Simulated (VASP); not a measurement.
# NbN (Fm-3m) in VASP: further runs

Runs on NbN. Level: PBE. Tasks: single point.

All numbers are computed with VASP 6.6.1; they aren't measurements. Logs are shortened: lines on timing, memory, paths and dates and some standing lists are left out, and cuts for length are marked.

**1. The cell of the first run**

It takes space group Fm-3m (No. 225, cubic). The conventional cell has a = 4.382 Å, b = 4.382 Å, c = 4.382 Å, α = 90.00°, β = 90.00°, γ = 90.00°. Nb (site symmetry m-3m) has 6 N at 2.19 Å within 2.9 Å. N (site symmetry m-3m) has 6 Nb at 2.19 Å within 2.9 Å.

**2. Single point, PBE, collinear spin, zero start**

Contents of INCAR:

```
SYSTEM = NbN
ALGO = Normal
EDIFF = 1E-6
ENCUT = 600
GGA = PE
GGA_COMPAT = .False.
ISIF = 2
ISMEAR = -1
ISPIN = 2
LASPH = .True.
LCHARG = .True.
LELF = .True.
LMAXMIX = 4
LORBIT = 11
LREAL = .False.
LVHAR = .True.
LWAVE = .False.
MAGMOM = 0 0
NBANDS = 20
NELM = 200
NUPDOWN = 0.0
PREC = Accurate
SIGMA = 0.02
```

Contents of KPOINTS:

```
k-points
0
Gamma
  7 7 7
  0 0 0
```

Contents of POSCAR:

```
NbN
1.0
    0.0000000000      2.1910000000      2.1910000000
    2.1910000000      0.0000000000      2.1910000000
    2.1910000000      2.1910000000      0.0000000000
Nb N
1 1
Direct
    0.5000000000      0.5000000000      0.5000000000
    0.0000000000      0.0000000000      0.0000000000
```

Potentials or basis: VASP PAW PBE potentials, release 64 (Nb_sv, N).

Started as:

```console
> cat potpaw_PBE.64/Nb_sv/POTCAR potpaw_PBE.64/N/POTCAR > POTCAR
> mpirun -np 1 vasp_std > vasp.out
```

OUTCAR:

```text
SYSTEM = NbN
   EDIFF = 1E-6
   ENCUT = 600
   GGA = PE
   ISIF = 2
   ISMEAR = -1
   ISPIN = 2
   LASPH = .True.
   LORBIT = 11
   LREAL = .False.
   NELM = 200
   NUPDOWN = 0.0
   PREC = Accurate

 ion  position               nearest neighbor table
   1  0.500  0.500  0.500-   2 2.19   2 2.19   2 2.19   2 2.19   2 2.19   2 2.19
   2  0.000  0.000  0.000-   1 2.19   1 2.19   1 2.19   1 2.19   1 2.19   1 2.19

  LATTYP: Found a face centered cubic cell.
 ALAT       =     4.3820000000

  Lattice vectors:

 A1 = (   0.0000000000,   2.1910000000,   2.1910000000)
 A2 = (   2.1910000000,   0.0000000000,   2.1910000000)
 A3 = (   2.1910000000,   2.1910000000,   0.0000000000)

Analysis of symmetry for initial positions (statically):
=====================================================================
 Subroutine PRICEL returns:
 Original cell was already a primitive cell.

 Routine SETGRP: Setting up the symmetry group for a
 face centered cubic supercell.

 Subroutine GETGRP returns: Found 48 space group operations
 (whereof 48 operations were pure point group operations)
 out of a pool of 48 trial point group operations.

The static configuration has the point symmetry O_h .

Analysis of symmetry for dynamics (positions and initial velocities):
=====================================================================
 Subroutine PRICEL returns:
 Original cell was already a primitive cell.

 Routine SETGRP: Setting up the symmetry group for a
 face centered cubic supercell.

 Subroutine GETGRP returns: Found 48 space group operations
 (whereof 48 operations were pure point group operations)
 out of a pool of 48 trial point group operations.

The dynamic configuration has the point symmetry O_h .

Analysis of structural, dynamic, and magnetic symmetry:
=====================================================================
 Subroutine PRICEL returns:
 Original cell was already a primitive cell.

 Routine SETGRP: Setting up the symmetry group for a
 face centered cubic supercell.

 Subroutine GETGRP returns: Found 48 space group operations
 (whereof 48 operations were pure point group operations)
 out of a pool of 48 trial point group operations.

The overall configuration has the point symmetry O_h .

 Subroutine INISYM returns: Found 48 space group operations
 (whereof 48 operations are pure point group operations),
 and found     1 'primitive' translations

----------------------------------------------------------------------------------------

                                     Primitive cell

  volume of cell :      21.0357

  direct lattice vectors                    reciprocal lattice vectors
     0.000000000  2.191000000  2.191000000    -0.228206298  0.228206298  0.228206298
     2.191000000  0.000000000  2.191000000     0.228206298 -0.228206298  0.228206298
     2.191000000  2.191000000  0.000000000     0.228206298  0.228206298 -0.228206298

  length of vectors
     3.098541915  3.098541915  3.098541915     0.395264904  0.395264904  0.395264904

  position of ions in fractional coordinates (direct lattice)
     0.500000000  0.500000000  0.500000000
     0.000000000  0.000000000  0.000000000

  ion indices of the primitive-cell ions
   primitive index   ion index
                 1           1
                 2           2

----------------------------------------------------------------------------------------

 KPOINTS: k-points

Automatic generation of k-mesh.
 Grid dimensions read from file:
 generate k-points for:    7    7    7

 Generating k-lattice:

  Cartesian coordinates                     Fractional coordinates (reciprocal lattice)
    -0.032600900  0.032600900  0.032600900     0.142857143  0.000000000  0.000000000
     0.032600900 -0.032600900  0.032600900     0.000000000  0.142857143  0.000000000
     0.032600900  0.032600900 -0.032600900     0.000000000  0.000000000  0.142857143

  Length of vectors
     0.056466415  0.056466415  0.056466415

  Shift w.r.t. Gamma in fractional coordinates (k-lattice)
     0.000000000  0.000000000  0.000000000

 Subroutine IBZKPT returns following result:
 ===========================================

 Found     20 irreducible k-points:

 Following reciprocal coordinates:
            Coordinates               Weight
  0.000000  0.000000  0.000000      1.000000
  0.142857  0.000000  0.000000      8.000000
  0.285714  0.000000  0.000000      8.000000
  0.428571  0.000000  0.000000      8.000000
  0.142857  0.142857  0.000000      6.000000
  0.285714  0.142857  0.000000     24.000000
[... 12 lines left out ...]
 -0.428571  0.428571  0.142857     24.000000
 -0.285714  0.428571  0.142857     24.000000
   k-points           NKPTS =     20   k-points in BZ     NKDIM =     20   number of bands    NBANDS=     20
   number of dos      NEDOS =    301   number of ions     NIONS =      2
   total plane-waves  NPLWV =  21952
   dimension x,y,z NGX =    28 NGY =   28 NGZ =   28
   dimension x,y,z NGXF=    56 NGYF=   56 NGZF=   56
   ions per type =               1   1
   NGX,Y,Z   is equivalent  to a cutoff of  15.02, 15.02, 15.02 a.u.
   NGXF,Y,Z  is equivalent  to a cutoff of  30.05, 30.05, 30.05 a.u.
 SYSTEM =  NbN
   PREC   = accura    normal or accurate (medium, high low for compatibility)
   ISTART =      0    job   : 0-new  1-cont  2-samecut
   ICHARG =      2    charge: 1-file 2-atom 10-const
   ISPIN  =      2    spin polarized calculation?
   LNONCOLLINEAR =      F non collinear calculations
   LSORBIT =      F    spin-orbit coupling
   LASPH  =      T    aspherical Exc in radial PAW
   ENCUT  =  600.0 eV  44.10 Ry    6.64 a.u.   6.19  6.19  6.19*2*pi/ulx,y,z
   NELM   =    200;   NELMIN=  2; NELMDL= -5     # of ELM steps
   EDIFF  = 0.1E-05   stopping-criterion for ELM
   LREAL  =      F    real-space projection
   EDIFFG = 0.1E-04   stopping-criterion for IOM
   NSW    =      0    number of steps for IOM
   IBRION =     -1    ionic relax: 0-MD 1-quasi-New 2-CG
   NFREE  =      0    steps in history (QN), initial steepest desc. (CG)
   ISIF   =      2    stress and relaxation
   ISYM   =      2    0-nonsym 1-usesym 2-fastsym
   POTIM  = 0.5000    time-step for ionic-motion
   TEBEG  =    0.0;   TEEND  =   0.0 temperature during run
   PSTRESS=    0.0 pullay stress
   NELECT =      18.0000    total number of electrons
   NUPDOWN=       0.0000    fix difference up-down
   EMIN   =  10.00;   EMAX   =-10.00  energy-range for DOS
   EFERMI =   0.00;   METHOD = LEGACY
   ISMEAR =    -1;   SIGMA  =   0.02  broadening in eV -4-tet -1-fermi 0-gaus
   EFERMI_NEDOS =   21; number of points for ismear=-14 and -15
   IALGO  =     38    algorithm
   IMIX   =      4    mixing-type and parameters
     AMIX     =   0.40;   BMIX     =  1.00
     AMIX_MAG =   1.60;   BMIX_MAG =  1.00
  volume/ion in A,a.u.               =      10.52        70.98
  Fermi-wavevector in a.u.,A,eV,Ry     =   1.554223  2.937055 32.866351  2.415609
  Thomas-Fermi vector in A             =   2.658340
   LORBIT       =     11    0 simple, 1 ext, 2 COOP (PROOUT), +10 PAW based schemes
   GGA     = PE    functional components
   LHFCALC =     F    Hartree Fock is set to
   AEXX    =    0.0000 exact exchange contribution
   IVDW    =     0    specifies the selected vdW correction
   LEPSILON=     F    determine dielectric tensor
   LRPA    =     F    only Hartree local field effects (RPA)
 spin polarized calculation
  energy-cutoff  :      600.00
  volume of cell :       21.04
 maximum number of plane-waves:       725
 NGX is ok and might be reduce to    28

 number of electron      17.9999999 magnetization      -0.0000000

 number of electron      17.9999999 magnetization       0.0000000

 Free energy of the ion-electron system (eV)
  ---------------------------------------------------
  ext. energy  EPLUGINS =         0.00000000
  ---------------------------------------------------
  free energy    TOTEN  =       -20.53574611 eV

  energy without entropy =      -20.53299255  energy(sigma->0) =      -20.53436933

 E-fermi :  14.0476     XC(G=0): -13.4238

 val. band max:       14.0120485254   @ k =   0.2857   0.0000   0.0000
 cond. band min:      14.0529807769   @ k =  -0.2857   0.1429   0.0000
 fundamental gap:      0.0409322515
 Fermi energy:        14.0476417862

 spin component 1

 k-point     1 :       0.0000    0.0000    0.0000
  band No.  band energies     occupation
      1     -42.2895      1.00000
      2     -17.9327      1.00000
      3     -17.9327      1.00000
      4     -17.9327      1.00000
      5      -3.5475      1.00000
      6      10.7685      1.00000
[... 12 lines left out ...]
     19      40.4886      0.00000
     20      40.4886      0.00000
[... 415 lines left out ...]
 k-point    20 :      -0.2857    0.4286    0.1429
  band No.  band energies     occupation
      1     -42.1066      1.00000
      2     -18.5968      1.00000
      3     -18.5715      1.00000
      4     -18.2454      1.00000
      5      -2.1206      1.00000
      6       7.1238      1.00000
[... 12 lines left out ...]
     19      33.8472      0.00000
     20      38.2044      0.00000
 Fermi energy:        14.0476419786

 spin component 2

 k-point     1 :       0.0000    0.0000    0.0000
  band No.  band energies     occupation
      1     -42.2895      1.00000
      2     -17.9327      1.00000
      3     -17.9327      1.00000
      4     -17.9327      1.00000
      5      -3.5475      1.00000
      6      10.7685      1.00000
[... 12 lines left out ...]
     19      40.4886      0.00000
     20      40.4886      0.00000
[... 415 lines left out ...]
 k-point    20 :      -0.2857    0.4286    0.1429
  band No.  band energies     occupation
      1     -42.1066      1.00000
      2     -18.5968      1.00000
      3     -18.5715      1.00000
      4     -18.2454      1.00000
      5      -2.1206      1.00000
      6       7.1238      1.00000
[... 12 lines left out ...]
     19      33.8472      0.00000
     20      38.2044      0.00000

------------------------ aborting loop because EDIFF is reached ----------------------------------------

  FORCE on cell =-STRESS in cart. coord.  units (eV):
  Direction    XX          YY          ZZ          XY          YZ          ZX
  --------------------------------------------------------------------------------------
  -------------------------------------------------------------------------------------
  Total        1.0306815      1.0306815      1.0306815      0.0000000      0.0000000      0.0000000
  in kB       78.5014927     78.5014927     78.5014927      0.0000000      0.0000000      0.0000000
  external PRESSURE =      78.5014927 kB  Pullay stress =       0.0000000 kB

 VOLUME and BASIS-vectors are now :
 -----------------------------------------------------------------------------
  energy-cutoff  :      600.00
  volume of cell :       21.04
      direct lattice vectors                 reciprocal lattice vectors
     0.000000000  2.191000000  2.191000000    -0.228206298  0.228206298  0.228206298
     2.191000000  0.000000000  2.191000000     0.228206298 -0.228206298  0.228206298
     2.191000000  2.191000000  0.000000000     0.228206298  0.228206298 -0.228206298

 POSITION                                       TOTAL-FORCE (eV/Angst)
 -----------------------------------------------------------------------------------
      2.19100      2.19100      2.19100        -0.000000      0.000000     -0.000000
      0.00000      0.00000      0.00000         0.000000     -0.000000      0.000000
 -----------------------------------------------------------------------------------
    total drift:                                0.000000      0.000000      0.000000

  FREE ENERGIE OF THE ION-ELECTRON SYSTEM (eV)
  ---------------------------------------------------
  free  energy   TOTEN  =       -20.5357461096 eV

  energy  without entropy=      -20.5329925539  energy(sigma->0) =      -20.53436933

 total charge

# of ion       s       p       d       tot
------------------------------------------
    1        2.152   6.060   2.448  10.660
    2        1.238   2.514   0.000   3.752
--------------------------------------------------
tot          3.390   8.574   2.448  14.412

 magnetization (x)

# of ion       s       p       d       tot
------------------------------------------
    1        0.000   0.000  -0.000   0.000
    2        0.000  -0.000   0.000  -0.000
--------------------------------------------------
tot          0.000  -0.000  -0.000  -0.000
```

Wall time 19 s (1 thread of Intel Xeon Platinum 8488C (Sapphire Rapids), shared host); peak memory 0.17 GiB.

Results:

* Free energy: -20.5357 eV
* Pressure: 7.9 GPa
* Net moment: 0.00 μB per cell
* Valence electrons inside the program's atomic spheres: Nb 10.66; N 3.75

Caveat: the cell stands under pressure; the total moment is fixed, so each spin has its own Fermi level.

**3. Single point, PBE, collinear spin**

Contents of INCAR:

```
SYSTEM = NbN
PREC = Accurate
ENCUT = 600
EDIFF = 1E-6
ISMEAR = -1
SIGMA = 0.02
LREAL = .FALSE.
LASPH = .TRUE.
NELM = 200
ALGO = Normal
ISIF = 2
LWAVE = .FALSE.
LCHARG = .FALSE.
ISPIN = 2
MAGMOM = 1 0
LORBIT = 11
LMAXMIX = 4
GGA = PE
NBANDS = 20
GGA_COMPAT = .FALSE.
```

Contents of KPOINTS:

```
Automatic mesh
0
G
  7 7 7
  0 0 0
```

POSCAR is that of step 2.

Potentials or basis: VASP PAW PBE potentials, release 64 (Nb_sv, N).

Started as:

```console
> cat potpaw_PBE.64/Nb_sv/POTCAR potpaw_PBE.64/N/POTCAR > POTCAR
> mpirun -np 1 vasp_std > vasp.out
```

Run time: 17 s. Hardware: 1 thread of Intel Xeon Platinum 8488C (Sapphire Rapids), shared host; peak memory 0.18 GiB.

It converged, with:

```
Free energy                                           : -20.5358 eV
Pressure                                              : 7.8 GPa
Net moment                                            : -0.05 μB per cell
Site moments                                          : Nb -0.04; N +0.00 μB
Valence electrons inside the program's atomic spheres : Nb 10.66; N 3.75
```

Levels at points of the mesh, in eV from the Fermi level:
Spin up:
```tsv
k point	band 7	band 8	band 9	band 10	band 11	band 12
(0.00, 0.00, 0.00)	-3.28	-3.28	-1.93	-1.93	-1.93	-0.06
```
Spin down:
```
           k point  band 7  band 8  band 9  band 10  band 11  band 12
(0.00, 0.00, 0.00)   -3.28   -3.28   -1.98    -1.98    -1.98    -0.08
```

Caveat: the cell stands under pressure.
